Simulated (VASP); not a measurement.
Here is a VASP 6.6.1 calculation.

INCAR

```
  ALGO = Normal
  EDIFF = 1E-6
  ENCUT = 600
  GGA = PS
  GGA_COMPAT = F
  ISIF = 2
  ISMEAR = 0
  LASPH = T
  LCHARG = F
  LREAL = F
  LWAVE = F
  NBANDS = 11
  NELM = 120
  PREC = Accurate
  SIGMA = 0.01
```

KPOINTS

```
k-points
0
Gamma
  8 8 8
```

Contents of POSCAR:

```
BeTe
1.0
   -0.0140139299      2.7957790089      2.7957790089
    2.7957790089     -0.0140139299      2.7957790089
    2.7957790089      2.7957790089     -0.0140139299
Be Te
1 1
Direct
    0.0003255658      0.0003255658      0.0003255658
    0.7496744342      0.7496744342      0.7496744342
```

Potentials or basis: VASP PAW PBE potentials, release 64 (Be, Te).

Command:

```sh
$ cat potpaw_PBE.64/Be/POTCAR potpaw_PBE.64/Te/POTCAR > POTCAR
$ mpirun -np 1 vasp_std > vasp.out
```

Question: What does it give for the pressure?

Answer: 0.2 GPa.

Question: Estimate the band gap on the k mesh.

Answer: 1.78 eV (least direct gap 3.52 eV).

Stress tensor (GPa, compression positive):
```
0.24 0.25 0.25
0.25 0.24 0.25
0.25 0.25 0.24
```

Caveat: the cell differs from its parent crystal (equal xy, yz and zx engineering shears of -0.5 %); the PAW data sets were made with another functional, which shifts forces and pressure a little; spin-orbit coupling is left out, which moves the levels of the heavy elements. A k mesh can miss the band edges.

The PBEsol single point behind this (2 atoms in its input) needed 27 s of wall time on one MPI rank of Intel Xeon 8259CL. The host was shared, so the time is rough.
